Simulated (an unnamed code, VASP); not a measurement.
# SnO2: VASP beside the unnamed code

Contents of INCAR:

```
ALGO = Normal
EDIFF = 1E-6
ENCUT = 520
GGA = PS
ISIF = 2
ISMEAR = 0
LASPH = True
LCHARG = False
LREAL = False
LWAVE = False
NBANDS = 20
NELM = 80
PREC = Accurate
SIGMA = 0.05
```

Contents of KPOINTS:

```
k-points
0
Gamma
  12 12 12
```

POSCAR

```
SnO2
1.0
    1.6170930752      0.9336291223      5.0526236947
   -1.6170930752      0.9336291223      5.0526236947
    0.0000000000     -1.8672582446      5.0526236947
Sn O
1 2
Direct
    0.5000000000      0.5000000000      0.5000000000
    0.2371700000      0.2371700000      0.2371700000
    0.7628300000      0.7628300000      0.7628300000
```

Input for the unnamed code:

```yaml
crystal:
  lattice:
    - [1.6170930752, 0.9336291223, 5.0526236947]
    - [-1.6170930752, 0.9336291223, 5.0526236947]
    - [0.0, -1.8672582446, 5.0526236947]
  atoms:
    - { symbol: Sn, position: [0.5, 0.5, 0.5] }
    - { symbol: O, position: [0.23717, 0.23717, 0.23717] }
    - { symbol: O, position: [0.76283, 0.76283, 0.76283] }
basis:
  ecutwfc: 420
kpoints:
  mp_grid: { grid: [12, 12, 12] }
hamiltonian:
  xc: pbesol
scf:
  occupations: { method: gaussian, width: 0.05 }
output:
  forces: true
  stress: true
  eigenvalues: true
```

Change from the starting cell: strain +0.0525 x Voigt [0, 0, 1, 0, 0, 0], atoms carried along.

Alike in both runs: task single point; functional PBEsol; k mesh 12 × 12 × 12; occupations gaussian, width 0.05 eV; no spin polarisation.

|  | VASP | unnamed code |
| --- | --- | --- |
| version | VASP 6.6.1 | unnamed code |
| potentials or method | VASP PAW PBE potentials, release 64 (Sn_d, O) | scalar-relativistic, plane waves, PAW |
| plane-wave cutoff (eV) | 520 | 420 |
| valence electrons in the cell | 26 | 26 |

The unnamed code gave:

| Item | Value |
| --- | --- |
| gap on the k mesh at the Fermi level (eV) | 1.90 |
| least direct gap on the mesh (eV) | 2.02 |
| pressure (GPa) | -8.6 |
| traceless stress, the component that is largest in VASP (GPa) | 0.20 |
| rms of the force components (eV/Å) | 0.492 |

Question: What did VASP give for the same quantities?

Answer: gap on the k mesh at the Fermi level (eV): 1.88; least direct gap on the mesh (eV): 2.00; pressure (GPa): -8.2; traceless stress, the component that is largest in VASP (GPa): -0.08; rms of the force components (eV/Å): 0.469.

VASP's potentials were made for PBE, not for PBEsol. Atom by atom the forces differ by 0.023 eV/Å (rms over components).

Time and hardware:

- unnamed code: 13 s of wall time on 1 thread (processor not recorded), started by `dft run input.yaml --threads 1 --pin off --max-ram 1228MiB --backend cpu --events-out ev --progress --plain --runs-dir out`.

Each time is that of a single run on a host shared with other jobs, which can slow it. A time includes anything else that the run computed. The unnamed code was a development build. These times show the scale of the cost.
